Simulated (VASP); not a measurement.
The system is Mo.

```xyz
1
Lattice="-1.5587 1.5587 1.5587 1.5587 -1.5587 1.5587 1.5587 1.5587 -1.5587" Properties=species:S:1:pos:R:3 pbc="T T T"
Mo    0.0000    0.0000    0.0000
```

Base run:

- Program: VASP 6.6.1
- Functional: LDA
- Potentials or basis: VASP PAW LDA potentials, release 64 (Mo_sv)
- Cutoff: 400 eV
- k mesh: 16 × 16 × 16
- Occupations: fermi-dirac, width 0.03 eV
- Spin: no spin polarisation

Its results: band gap on the k mesh zero (bands 7 and 8 overlap by 5.63 eV); pressure -1.3 GPa.

Problem. The run is repeated on the same cell with these changes: cutoff from 400 eV to 500 eV; further incar settings from ALGO = Normal; EDIFF = 1e-08; NBANDS = 13 to ALGO = Normal; EDIFF = 1e-06; NBANDS = 13. What comes out?

Solution. Band gap on the k mesh zero (bands 7 and 8 overlap by 5.63 eV); pressure -0.6 GPa.

Of two timed runs behind this, the shorter took 6.6 s of wall time and the longer 7.7 s, on one MPI rank of Intel Xeon 6975P-C (Granite Rapids). Among them: LDA single point, 7.7 s. The hosts were shared, so the times are rough.
